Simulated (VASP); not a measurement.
Write the native input for VASP 6.6.1 that does the following.

- Task: single point
- Functional: PBE
- Potentials or basis: VASP PAW PBE potentials, release 64 (Pb_d)
- Cutoff: 500 eV
- k mesh: 14 × 14 × 14
- Occupations: gaussian, width 0.1 eV
- Spin: no spin polarisation
- Dipole correction: no
- Further INCAR settings: ALGO = Normal; EDIFF = 1e-06; NBANDS = 13

The structure of Pb lies in POSCAR:

```
Pb
1.0
    0.0000000000      2.5205680147      2.5205680147
    2.5205680147      0.0000000000      2.5205680147
    2.5205680147      2.5205680147      0.0000000000
Pb
1
Direct
    0.0000000000      0.0000000000      0.0000000000
```

The input as run:

INCAR

```
SYSTEM = Pb
PREC     = Accurate       ! precision mode
ENCUT    = 500            ! plane-wave cutoff, eV
EDIFF    = 1E-6           ! SCF threshold, eV
ISMEAR   = 0              ! smearing method
SIGMA    = 0.1            ! smearing width, eV
LREAL    = .FALSE.        ! projectors in reciprocal space
LASPH    = .TRUE.         ! aspherical terms in the spheres
NELM     = 120            ! most SCF steps
ALGO     = Normal         ! electronic algorithm
ISIF     = 2              ! what is computed and relaxed
LWAVE    = .FALSE.        ! write WAVECAR
LCHARG   = .FALSE.        ! write CHGCAR
GGA      = PE             ! functional
NBANDS   = 13             ! bands
GGA_COMPAT= .FALSE.
```

KPOINTS

```
regular mesh
0
G
  14 14 14
  0 0 0
```

Potentials or basis: VASP PAW PBE potentials, release 64 (Pb_d).

Command:

```sh
$ cat potpaw_PBE.64/Pb_d/POTCAR > POTCAR
$ mpirun -np 1 vasp_std > vasp.out
```

It gave:

* Pressure: 0.0 GPa
* Band gap on the k mesh: zero (bands 7 and 8 overlap by 8.44 eV)

Caveat: spin-orbit coupling is left out, which moves the levels of the heavy elements.

It took 18 s on 1 thread of Intel(R) Xeon(R) Processor (Emerald Rapids), on a shared host, peak memory 0.18 GiB.
